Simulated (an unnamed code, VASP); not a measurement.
## One calculation of NaHfO, two programs

```
CELL_PARAMETERS angstrom
3.04544 0.00000 0.00000
0.00000 3.04544 0.00000
0.00000 0.00000 5.80636
ATOMIC_POSITIONS crystal
Na 0.50000 0.50000 0.50000
Hf 0.50000 0.50000 0.00000
O 0.00000 0.00000 0.50000
```

Alike in both runs: task relaxation of cell and atoms; functional PBE; k mesh 16 × 16 × 8; occupations gaussian, width 0.1 eV; no spin polarisation.

```csv
,VASP,unnamed code
version,VASP 6.6.1,unnamed code
potentials or method,"VASP PAW PBE potentials, release 64 (Na_pv, Hf_pv, O)","scalar-relativistic, plane waves, PAW"
plane-wave cutoff (eV),600,420
valence electrons in the cell,23,41
```

The unnamed code gave:

- gap on the k mesh at the Fermi level, each at its own relaxed structure (eV): none
- relaxed volume (Å³/atom): 17.94
- relaxed length of the cell vector where the two differ most in proportion (Å): 5.814

Question: Which values does VASP return?

Answer: gap on the k mesh at the Fermi level, each at its own relaxed structure (eV): none; relaxed volume (Å³/atom): 17.91; relaxed length of the cell vector where the two differ most in proportion (Å): 5.807.

A gap of «none» marks a metal or a gap that the smearing closes. VASP's potentials hold 23 valence electrons a cell and the unnamed code's 41, so a difference there can come from the potentials and not from the codes.

Spin-orbit coupling is off throughout.

Run times:

- unnamed code: 32 s of wall time on 1 thread of an Intel Xeon Gold 6455B (Sapphire Rapids), started by `dft run input.yaml --threads 1 --pin off --max-ram 2560MiB --backend cpu --events-out ev --progress --plain --runs-dir out`.

Each time is that of a single run on a shared host, so it is rough. The unnamed code's time covers its whole relaxation, of 4 steps. The unnamed code was a development build. These times show the scale of the cost.
